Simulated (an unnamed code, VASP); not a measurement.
# AlB3P4: VASP beside the unnamed code

```
Al B P
1.0
    -2.85507    2.85507    2.85507
     2.85507   -2.85507    2.85507
     2.85507    2.85507   -2.85507
Al B P
1 3 4
Cartesian
  0.0000 0.0000 0.0000
  0.0000 0.0000 2.8551
  0.0000 2.8551 0.0000
  2.8551 0.0000 0.0000
  1.4967 1.4967 1.4967
  -1.3584 1.3584 1.3584
  1.3584 -1.3584 1.3584
  1.3584 1.3584 -1.3584
```

Change from the starting cell: species swapped into the NbTl3Se4 type (I-43m, No. 217).

Alike in both runs: functional PBE; k mesh 4 × 4 × 4; occupations gaussian, width 0.2 eV; no spin polarisation.

The unnamed code relaxed the structure, and its values are those at the end. VASP's run is a single point on that final structure, the one shown.

|  | VASP | unnamed code |
| --- | --- | --- |
| version | VASP 6.6.1 | unnamed code |
| potentials or method | VASP PAW PBE potentials, release 64 (Al, B, P) | scalar-relativistic, plane waves, PAW |
| plane-wave cutoff (eV) | 500 | 420 |
| valence electrons in the cell | 32 | 32 |

|  | VASP | unnamed code | unnamed code less VASP |
| --- | --- | --- | --- |
| gap on the k mesh at the Fermi level (eV) | none | none | - |
| pressure (GPa) | -0.1 | 0.0 | +0.17 |
| rms of the force components (eV/Å) | 0.015 | 0.018 | +0.0030 |

A gap of «none» marks a metal or a gap that the smearing closes. With one functional, cell and mesh, what is left measures potentials, basis and numerics.

The k mesh is coarse, so the values compare programs but aren't converged.

How long it took:

- unnamed code: 32 s of wall time on 1 thread of an Arm Neoverse V2, started by `dft run input.yaml --threads 1 --pin off --max-ram 2560MiB --backend cpu --events-out ev --progress --plain --runs-dir out`.

Each run was timed once on a shared host, so it is rough. The unnamed code's time covers its whole relaxation, of 14 steps. The unnamed code was a development build. These times show the scale of the cost.
